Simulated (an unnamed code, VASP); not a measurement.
# Li2ScAgC6N6: VASP beside the unnamed code

```
Li Sc Ag C N
1.0
     0.00000    5.91536    5.91536
     5.91536    0.00000    5.91536
     5.91536    5.91536    0.00000
Li Sc Ag C N
2 1 1 6 6
Direct
  0.25000 0.25000 0.25000
  0.75000 0.75000 0.75000
  0.00000 0.00000 0.00000
  0.50000 0.50000 0.50000
  0.80584 0.19416 0.19416
  0.19416 0.80584 0.19416
  0.19416 0.19416 0.80584
  0.19416 0.80584 0.80584
  0.80584 0.19416 0.80584
  0.80584 0.80584 0.19416
  0.70690 0.29310 0.29310
  0.29310 0.70690 0.29310
  0.29310 0.29310 0.70690
  0.29310 0.70690 0.70690
  0.70690 0.29310 0.70690
  0.70690 0.70690 0.29310
```

Alike in both runs: task relaxation of cell and atoms; functional PBE; k mesh 4 × 4 × 4; occupations gaussian, width 0.02 eV; no spin polarisation.

|  | VASP | unnamed code |
| --- | --- | --- |
| version | VASP 6.6.1 | unnamed code |
| potentials or method | VASP PAW PBE potentials, release 64 (Li_sv, Sc_sv, Ag, C, N) | scalar-relativistic, plane waves, PAW |
| plane-wave cutoff (eV) | 600 | 420 |
| valence electrons in the cell | 82 | 90 |

|  | VASP | unnamed code | unnamed code less VASP |
| --- | --- | --- | --- |
| gap on the k mesh at the Fermi level, each at its own relaxed structure (eV) | 1.43 | 1.48 | +0.053 |
| relaxed volume (Å³/atom) | 25.89 | 25.96 | +0.065 |
| relaxed length of the cell vector where the two differ most in proportion (Å) | 8.367 | 8.374 | +0.0070 |

VASP's potentials hold 82 valence electrons a cell and the unnamed code's 90, so a difference there can come from the potentials and not from the codes.

Noted on VASP's run: the cutoff is under 1.25 times that of the potentials, so the pressure is a little rough; the standard files for N, O and F lose accuracy on very short bonds.

Time and hardware:

- unnamed code: 18 s of wall time on 1 thread of an AMD EPYC 9R45 (Zen 5), started by `dft run input.yaml --threads 1 --pin off --max-ram 2560MiB --backend cpu --events-out ev --progress --plain --runs-dir out`.

Each time is that of a single run on a shared host, so it is rough. The unnamed code's time covers its whole relaxation, of 3 steps. The unnamed code was a development build. These times show the scale of the cost.
